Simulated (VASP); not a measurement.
# GaN in VASP: a series of runs, part 2 of 2

VASP 6.6.1.

## Step 3: Single point, LDA (in-plane strain +0.005, then relaxed in part)

Input file INCAR:

```
SYSTEM = GaN
PREC     = Accurate       ! precision mode
ENCUT    = 1330           ! plane-wave cutoff, eV
EDIFF    = 1E-6           ! SCF threshold, eV
ISMEAR   = 0              ! smearing method
SIGMA    = 0.01           ! smearing width, eV
LREAL    = .False.        ! projectors in reciprocal space
LASPH    = .True.         ! aspherical terms in the spheres
NELM     = 120            ! most SCF steps
ALGO     = Normal         ! electronic algorithm
ISIF     = 2              ! what is computed and relaxed
LWAVE    = .False.        ! write WAVECAR
LCHARG   = .True.         ! write CHGCAR
GGA      = CA             ! functional
LELF     = .True.         ! ELF
LVHAR    = .True.       
NBANDS   = 16             ! bands
GGA_COMPAT= .False.
```

Input file KPOINTS:

```
regular mesh
0
Gamma
  10 10 10
  0 0 0
```

Input file POSCAR:

```
GaN
1.0
    2.2388430216      2.2388430216      0.0000000000
   -2.2388430216      2.2388430216      0.0000000000
    0.0000000000      2.2388430216      2.2155320069
Ga N
1 1
Direct
    0.0000000000      0.0000000000      0.0000000000
    0.2500000000      0.7500000000      0.5000000000
```

Potentials or basis: VASP PAW LDA potentials, release 64 (Ga_d, N_h).

Launch:

```bash
> cat potpaw_LDA.64/Ga_d/POTCAR potpaw_LDA.64/N_h/POTCAR > POTCAR
> mpirun -np 1 vasp_std > vasp.out
```

OUTCAR:

```text
SYSTEM = GaN
   PREC = Accurate
   ENCUT = 1330
   EDIFF = 1E-6
   ISMEAR = 0
   LREAL = .False.
   LASPH = .True.
   NELM = 120
   ISIF = 2
   GGA = CA

 ion  position               nearest neighbor table
   1  0.000  0.000  0.000-   2 1.93   2 1.93   2 1.93   2 1.93
   2  0.250  0.750  0.500-   1 1.93   1 1.93   1 1.93   1 1.93

  LATTYP: Found a body centered tetragonal cell.
 ALAT       =     3.1662021652
 C/A-ratio  =     1.3994886563

  Lattice vectors:

 A1 = (   2.2388430216,   0.0000000000,  -2.2155320069)
 A2 = (  -2.2388430216,   0.0000000000,  -2.2155320069)
 A3 = (   0.0000000000,   2.2388430216,   2.2155320069)

Analysis of symmetry for initial positions (statically):
=====================================================================
 Subroutine PRICEL returns:
 Original cell was already a primitive cell.

 Routine SETGRP: Setting up the symmetry group for a
 body centered tetragonal supercell.

 Subroutine GETGRP returns: Found  8 space group operations
 (whereof  8 operations were pure point group operations)
 out of a pool of 16 trial point group operations.

The static configuration has the point symmetry D_2d.

Analysis of symmetry for dynamics (positions and initial velocities):
=====================================================================
 Subroutine PRICEL returns:
 Original cell was already a primitive cell.

 Routine SETGRP: Setting up the symmetry group for a
 body centered tetragonal supercell.

 Subroutine GETGRP returns: Found  8 space group operations
 (whereof  8 operations were pure point group operations)
 out of a pool of 16 trial point group operations.

The dynamic configuration has the point symmetry D_2d.

 Subroutine INISYM returns: Found  8 space group operations
 (whereof  8 operations are pure point group operations),
 and found     1 'primitive' translations

----------------------------------------------------------------------------------------

                                     Primitive cell

  volume of cell :      22.2103

  direct lattice vectors                    reciprocal lattice vectors
     2.238843022  2.238843022  0.000000000     0.223329637  0.223329637 -0.225679430
    -2.238843022  2.238843022  0.000000000    -0.223329637  0.223329637 -0.225679430
     0.000000000  2.238843022  2.215532007     0.000000000  0.000000000  0.451358860

  length of vectors
     3.166202165  3.166202165  3.149761919     0.388179673  0.388179673  0.451358860

  position of ions in fractional coordinates (direct lattice)
     0.000000000  0.000000000  0.000000000
     0.250000000  0.750000000  0.500000000

  ion indices of the primitive-cell ions
   primitive index   ion index
                 1           1
                 2           2

----------------------------------------------------------------------------------------

 KPOINTS: regular mesh

Automatic generation of k-mesh.
 Grid dimensions read from file:
 generate k-points for:   10   10   10

 Generating k-lattice:

  Cartesian coordinates                     Fractional coordinates (reciprocal lattice)
     0.022332964  0.022332964 -0.022567943     0.100000000  0.000000000 -0.000000000
    -0.022332964  0.022332964 -0.022567943     0.000000000  0.100000000 -0.000000000
     0.000000000  0.000000000  0.045135886     0.000000000  0.000000000  0.100000000

  Length of vectors
     0.038817967  0.038817967  0.045135886

  Shift w.r.t. Gamma in fractional coordinates (k-lattice)
     0.000000000  0.000000000  0.000000000

 Subroutine IBZKPT returns following result:
 ===========================================

 Found    102 irreducible k-points:

 Following reciprocal coordinates:
            Coordinates               Weight
  0.000000  0.000000  0.000000      1.000000
  0.100000  0.000000  0.000000      8.000000
  0.200000  0.000000  0.000000      8.000000
  0.300000  0.000000  0.000000      8.000000
  0.400000  0.000000  0.000000      8.000000
  0.500000  0.000000  0.000000      4.000000
[... 16 lines left out ...]
  0.300000  0.300000  0.000000      8.000000
  0.400000  0.300000  0.000000     16.000000
 [... further k-points ...]
   k-points           NKPTS =    102   k-points in BZ     NKDIM =    102   number of bands    NBANDS=     16
   number of dos      NEDOS =    301   number of ions     NIONS =      2
   total plane-waves  NPLWV =  64000
   dimension x,y,z NGX =    40 NGY =   40 NGZ =   40
   dimension x,y,z NGXF=    80 NGYF=   80 NGZF=   80
   ions per type =               1   1
   NGX,Y,Z   is equivalent  to a cutoff of  21.00, 21.00, 21.11 a.u.
   NGXF,Y,Z  is equivalent  to a cutoff of  42.01, 42.01, 42.22 a.u.
 SYSTEM =  GaN
   PREC   = accura    normal or accurate (medium, high low for compatibility)
   ISTART =      0    job   : 0-new  1-cont  2-samecut
   ICHARG =      2    charge: 1-file 2-atom 10-const
   ISPIN  =      1    spin polarized calculation?
   LNONCOLLINEAR =      F non collinear calculations
   LSORBIT =      F    spin-orbit coupling
   LASPH  =      T    aspherical Exc in radial PAW
   ENCUT  = 1330.0 eV  97.75 Ry    9.89 a.u.   9.42  9.42  9.37*2*pi/ulx,y,z
   NELM   =    120;   NELMIN=  2; NELMDL= -5     # of ELM steps
   EDIFF  = 0.1E-05   stopping-criterion for ELM
   LREAL  =      F    real-space projection
   EDIFFG = 0.1E-04   stopping-criterion for IOM
   NSW    =      0    number of steps for IOM
   IBRION =     -1    ionic relax: 0-MD 1-quasi-New 2-CG
   NFREE  =      0    steps in history (QN), initial steepest desc. (CG)
   ISIF   =      2    stress and relaxation
   ISYM   =      2    0-nonsym 1-usesym 2-fastsym
   POTIM  = 0.5000    time-step for ionic-motion
   TEBEG  =    0.0;   TEEND  =   0.0 temperature during run
   PSTRESS=    0.0 pullay stress
   NELECT =      18.0000    total number of electrons
   NUPDOWN=      -1.0000    fix difference up-down
   EMIN   =  10.00;   EMAX   =-10.00  energy-range for DOS
   EFERMI =   0.00;   METHOD = LEGACY
   ISMEAR =     0;   SIGMA  =   0.01  broadening in eV -4-tet -1-fermi 0-gaus
   EFERMI_NEDOS =   21; number of points for ismear=-14 and -15
   IALGO  =     38    algorithm
   IMIX   =      4    mixing-type and parameters
     AMIX     =   0.40;   BMIX     =  1.00
     AMIX_MAG =   1.60;   BMIX_MAG =  1.00
  volume/ion in A,a.u.               =      11.11        74.94
  Fermi-wavevector in a.u.,A,eV,Ry     =   1.526326  2.884337 31.697088  2.329670
  Thomas-Fermi vector in A             =   2.634374
   LORBIT       =      0    0 simple, 1 ext, 2 COOP (PROOUT), +10 PAW based schemes
   GGA     = CA    functional components
   LHFCALC =     F    Hartree Fock is set to
   AEXX    =    0.0000 exact exchange contribution
   IVDW    =     0    specifies the selected vdW correction
   LEPSILON=     F    determine dielectric tensor
   LRPA    =     F    only Hartree local field effects (RPA)
 non-spin polarized calculation
 Gauss-broadening in eV      SIGMA  =   0.01
  energy-cutoff  :     1330.00
  volume of cell :       22.21
 maximum number of plane-waves:      2469
 NGX is ok and might be reduce to    40

 number of electron      18.0000001 magnetization

 Free energy of the ion-electron system (eV)
  ---------------------------------------------------
  ext. energy  EPLUGINS =         0.00000000
  ---------------------------------------------------
  free energy    TOTEN  =       -13.94695749 eV

  energy without entropy =      -13.94695749  energy(sigma->0) =      -13.94695749

 E-fermi :   5.7794     XC(G=0): -12.2947

 val. band max:        5.7178502100   @ k =   0.0000   0.0000   0.0000
 cond. band min:       7.6294875308   @ k =   0.0000   0.0000   0.0000
 fundamental gap:      1.9116373208
 Fermi energy:         5.7794070859

 k-point     1 :       0.0000    0.0000    0.0000
  band No.  band energies     occupation
      1     -10.3806      2.00000
      2      -7.9038      2.00000
      3      -7.9038      2.00000
      4      -7.8923      2.00000
      5      -7.5514      2.00000
      6      -7.5500      2.00000
[... 8 lines left out ...]
     15      24.4777      0.00000
     16      24.4777      0.00000
[... 419 lines left out ...]
 k-point    24 :       0.4000    0.3000    0.0000
  band No.  band energies     occupation
      1      -9.2760      2.00000
      2      -7.7810      2.00000
      3      -7.6533      2.00000
      4      -7.6098      2.00000
      5      -7.5168      2.00000
      6      -5.6158      2.00000
[... 8 lines left out ...]
     15      25.6308      0.00000
     16      28.6153      0.00000

 [... further k-points ...]
[... 5 lines left out ...]
  --------------------------------------------------------------------------------------
  -------------------------------------------------------------------------------------
  Total       -0.0519016     -0.0519016      0.1304155      0.0000000      0.0000000     -0.0000000
  in kB       -3.7440022     -3.7440022      9.4077253      0.0000000      0.0000000     -0.0000000
  external PRESSURE =       0.6399070 kB  Pullay stress =       0.0000000 kB

 VOLUME and BASIS-vectors are now :
 -----------------------------------------------------------------------------
  energy-cutoff  :     1330.00
  volume of cell :       22.21
      direct lattice vectors                 reciprocal lattice vectors
     2.238843022  2.238843022  0.000000000     0.223329637  0.223329637 -0.225679430
    -2.238843022  2.238843022  0.000000000    -0.223329637  0.223329637 -0.225679430
     0.000000000  2.238843022  2.215532007     0.000000000  0.000000000  0.451358860

 POSITION                                       TOTAL-FORCE (eV/Angst)
 -----------------------------------------------------------------------------------
      0.00000      0.00000      0.00000        -0.000000     -0.000000      0.000000
     -1.11942      3.35826      1.10777         0.000000      0.000000      0.000000
 -----------------------------------------------------------------------------------
    total drift:                                0.000000      0.000000     -0.000000

  FREE ENERGIE OF THE ION-ELECTRON SYSTEM (eV)
  ---------------------------------------------------
  free  energy   TOTEN  =       -13.9469574873 eV

  energy  without entropy=      -13.9469574873  energy(sigma->0) =      -13.94695749
```

It took 2.5 min on 1 thread of Intel Xeon 6975P-C (Granite Rapids), shared host; peak memory 0.3 GiB.

Results:

| Quantity | Value |
| --- | --- |
| Free energy | -13.9470 eV |
| Pressure | 0.1 GPa |
| Band gap on the k mesh | 1.91 eV |

Levels at points of the mesh, in eV from the valence-band top:
```
           k point  band 6  band 7  band 8  band 9  band 10  band 11  band 12  band 13
(0.00, 0.00, 0.00)  -13.27   -0.05   -0.05    0.00     1.91    10.25    10.28    10.28
(0.50, 0.00, 0.00)  -11.89   -7.35   -1.09   -1.01     4.72     8.71    10.25    10.41
(0.50, 0.50, 0.00)  -11.43   -6.40   -2.85   -2.84     3.25     6.69    11.63    13.94
(0.00, 0.00, 0.50)  -11.37   -6.28   -2.93   -2.93     3.18     6.51    11.79    14.00
```

Caveat: the cell differs from its parent crystal (in-plane strain +0.005, then relaxed in part).
